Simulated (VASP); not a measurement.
Input of a VASP 6.6.1 run:

The input INCAR:

```
SYSTEM = Si4O7
ALGO = Normal
EDIFF = 1E-6
ENCUT = 520
GGA = PE
ISIF = 2
ISMEAR = 0
LASPH = .True.
LCHARG = .True.
LELF = .True.
LREAL = .False.
LVHAR = .True.
LWAVE = .False.
NBANDS = 40
NELM = 100
PREC = Accurate
SIGMA = 0.05
```

File KPOINTS:

```
k-points
0
Gamma
  6 6 6
  0 0 0
```

The input POSCAR:

```
Si4O7
1.0
    0.0000000000      4.2357990674     -2.6899428419
    0.0000000000     -4.2357990674     -2.6899428419
   -4.2357990674      0.0000000000      2.6899428419
Si O
4 7
Direct
    0.2500000000      0.7500000000      0.5000000000
    0.7500000000      0.2500000000      0.5000000000
    0.0000000000      0.0000000000      1.0000000000
    0.5000000000      0.5000000000      1.0000000000
    1.0000000000      0.3069827092      0.3069827092
    0.5569827092      0.7500000000      0.8069827092
    0.0569827092      0.2500000000      0.8069827092
    0.0000000000      0.6930172908      0.6930172908
    0.4582660338      0.1930172908      0.6512833246
    0.9430172908      0.7500000000      0.1930172908
    0.4430172908      0.2500000000      0.1930172908
```

Potentials or basis: VASP PAW PBE potentials, release 64 (Si, O).

The run is started by

```sh
$ cat potpaw_PBE.64/Si/POTCAR potpaw_PBE.64/O/POTCAR > POTCAR
$ mpirun -np 1 vasp_std > vasp.out
```

What does it give for the band gap on the k mesh?

1.77 eV.

Predict the largest force.

2.758 eV/Å.

Estimate the pressure.

-1.0 GPa.

Forces in eV/Å, atoms in the order of the input:
```
Si   0.527  0.162 -1.318
Si   0.527  0.162  1.318
Si  -0.193 -0.082  0.000
Si   0.250  0.010  0.000
O    0.277  0.122  0.000
O   -0.121 -0.753 -0.570
O   -0.121 -0.753  0.570
O   -0.101 -0.057  0.000
O   -2.416  1.330  0.000
O    0.686 -0.071  0.547
O    0.686 -0.071 -0.547
```

Caveat: the cell differs from its parent crystal (atoms taken out, atom 9 moved 0.000 of the way to it and -0.250 Å across, host rigid).

Timing: the PBE single point behind this (11 atoms in its input) took 3.2 min on one MPI rank of Intel Xeon Platinum 8559C (Emerald Rapids). The machine was shared with other jobs, which can slow a run.
